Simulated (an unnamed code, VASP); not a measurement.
Two plane-wave programs on ZnS

```
Zn S
1.0
     3.84672    0.00000    0.00000
    -1.92336    3.33136    0.00000
     0.00000    0.00000   12.59022
Zn S
4 4
Direct
  0.00000 0.00000 0.00005
  0.00000 0.00000 0.50005
  0.33333 0.66667 0.25002
  0.66667 0.33333 0.75002
  0.00000 0.00000 0.18729
  0.00000 0.00000 0.68729
  0.33333 0.66667 0.43764
  0.66667 0.33333 0.93764
```

Alike in both runs: functional PBE; k mesh 12 × 12 × 4; occupations gaussian, width 0.02 eV; no spin polarisation.

The unnamed code relaxed the structure, and its values are those at the end. VASP's run is a single point on that final structure, the one shown.

|  | VASP | unnamed code |
| --- | --- | --- |
| version | VASP 6.6.1 | unnamed code |
| potentials or method | VASP PAW PBE potentials, release 64 (Zn, S) | scalar-relativistic, plane waves, PAW |
| plane-wave cutoff (eV) | 520 | 420 |
| valence electrons in the cell | 72 | 72 |

VASP gave:

* gap on the k mesh at the Fermi level (eV): 2.05
* least direct gap on the mesh (eV): 2.05
* pressure (GPa): 0.2

Problem. Which values does the unnamed code return?

Solution. gap on the k mesh at the Fermi level (eV): 2.05; least direct gap on the mesh (eV): 2.05; pressure (GPa): 0.0.

Time and hardware:

- unnamed code: 89 s of wall time on 2 threads of an Arm Neoverse V1, started by `dft run input.yaml --threads 2 --pin off --max-ram 5120MiB --backend cpu --events-out ev --progress --plain --runs-dir out`.

Each time is that of a single run on a shared host, so it is rough. The unnamed code's time covers its whole relaxation, of 4 steps. The unnamed code was a development build.
